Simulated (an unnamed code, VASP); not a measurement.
## Two plane-wave programs on NaAg

File INCAR:

```
  PREC = Accurate
  ENCUT = 600
  EDIFF = 1E-7
  ISMEAR = -1
  SIGMA = 0.05
  LREAL = False
  LASPH = True
  NELM = 100
  ALGO = Normal
  ISIF = 3
  LWAVE = False
  LCHARG = False
  GGA = PS
  IBRION = 2
  NSW = 70
  EDIFFG = -0.005
```

KPOINTS

```
Automatic mesh
0
Gamma
  9 9 9
```

File POSCAR:

```
NaAg
1.0
    0.0000000000      3.7074667818      3.7074667818
    3.7074667818      0.0000000000      3.7074667818
    3.7074667818      3.7074667818      0.0000000000
Na Ag
2 2
Direct
    0.1250000000      0.1250000000      0.1250000000
   -0.1250000000     -0.1250000000     -0.1250000000
    0.3750000000      0.3750000000      0.3750000000
   -0.3750000000     -0.3750000000     -0.3750000000
```

Input for the unnamed code:

```yaml
crystal:
  lattice:
    - [0.0, 3.7074667818, 3.7074667818]
    - [3.7074667818, 0.0, 3.7074667818]
    - [3.7074667818, 3.7074667818, 0.0]
  atoms:
    - { symbol: Na, position: [0.125, 0.125, 0.125] }
    - { symbol: Na, position: [-0.125, -0.125, -0.125] }
    - { symbol: Ag, position: [0.375, 0.375, 0.375] }
    - { symbol: Ag, position: [-0.375, -0.375, -0.375] }
kpoints:
  mp_grid: { grid: [9, 9, 9] }
scf:
  occupations: { method: fermi_dirac, width: 0.05 }
hamiltonian:
  xc: pbesol
  pseudopotentials: { kind: paw }
output:
  forces: true
  stress: true
relax:
  f_tol: 0.005
  max_steps: 50
  cell: {}
```

Alike in both runs: task relaxation of cell and atoms; functional PBEsol; k mesh 9 × 9 × 9; occupations fermi-dirac, width 0.05 eV; no spin polarisation.

|  | VASP | unnamed code |
| --- | --- | --- |
| version | VASP 6.6.1 | unnamed code |
| potentials or method | VASP PAW PBE potentials, release 64 (Na_pv, Ag) | PAW with the unnamed code's default frozen-core files, scalar-relativistic |
| plane-wave cutoff (eV) | 600 | 420 |
| valence electrons in the cell | 36 | 56 |

|  | VASP | unnamed code | unnamed code less VASP |
| --- | --- | --- | --- |
| relaxed volume (Å³/atom) | 20.40 | 20.38 | -0.026 |
| relaxed length of the cell vector where the two differ most in proportion (Å) | 4.869 | 4.867 | -0.0020 |

VASP's potentials were made for PBE, not for PBEsol. VASP's potentials hold 36 valence electrons a cell and the unnamed code's 56, so a difference there can come from the potentials and not from the codes.

Noted on VASP's run: the volume moved by over 15 %.

How long it took:

|  | unnamed code | VASP |
| --- | --- | --- |
| wall time | 28 s | not given |
| run on | 1 thread | 1 core |
| processor | Intel Xeon Platinum 8259CL (Skylake/Cascade Lake) | Intel Xeon 6975P-C (Granite Rapids) |
| launch command | `dft run input.yaml --threads 1 --pin off --max-ram 3072MiB --backend cpu --events-out ev --progress --plain --runs-dir out` | `mpirun -np 1 vasp_std > vasp.out` |

Each run was timed once on a shared host, so it is rough. The unnamed code's time covers its whole relaxation, of 6 steps. The unnamed code was a development build.
